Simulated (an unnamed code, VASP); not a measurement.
Two plane-wave programs on Ni

```
Ni
1.0
     0.00000    1.77633    1.58372
     1.77633    0.00000    1.58372
     1.77633    1.77633    0.00000
Ni
1
Direct
  0.00000 0.00000 0.00000
```

Alike in both runs: task single point; functional LDA; k mesh 22 × 22 × 22; occupations gaussian, width 0.15 eV; collinear spin.

```csv
,VASP,unnamed code
version,VASP 6.6.1,unnamed code
potentials or method,"VASP PAW LDA potentials, release 64 (Ni)","scalar-relativistic, plane waves"
plane-wave cutoff (eV),600,920
valence electrons in the cell,10,18
```

|  | VASP | unnamed code | unnamed code less VASP |
| --- | --- | --- | --- |
| gap on the k mesh at the Fermi level (eV) | none | none | - |
| pressure (GPa) | 1.4 | 1.7 | +0.27 |
| traceless stress, the component that is largest in VASP (GPa) | 6.78 | 7.14 | +0.358 |
| net moment per atom (μB) | 0.55 | 0.57 | +0.024 |
| size of the moment on the site where the two differ most (μB) | 0.55 | 0.60 | +0.049 |

LDA's correlation is that of Perdew and Zunger in VASP and of Perdew and Wang (1992) in the unnamed code. Site moments also hang on the region over which each program counts them. A gap of «none» marks a metal or a gap that the smearing closes. VASP's potentials hold 10 valence electrons a cell and the unnamed code's 18, so a difference there can come from the potentials and not from the codes.

Time and hardware:

|  | VASP | unnamed code |
| --- | --- | --- |
| wall time | not given | 56 s |
| run on | 1 core | 1 thread |
| processor | virtual AMD Turin | Intel Xeon Platinum 8259CL (Skylake/Cascade Lake) |
| launch command | `mpirun -np 1 vasp_std > vasp.out` | `dft run input.yaml --threads 1 --pin off --max-ram 2048MiB --backend cpu --events-out ev --progress --plain --runs-dir out` |

Each time is that of a single run on a host shared with other jobs, which can slow it. A run may also have computed things that aren't shown. The unnamed code was a development build.
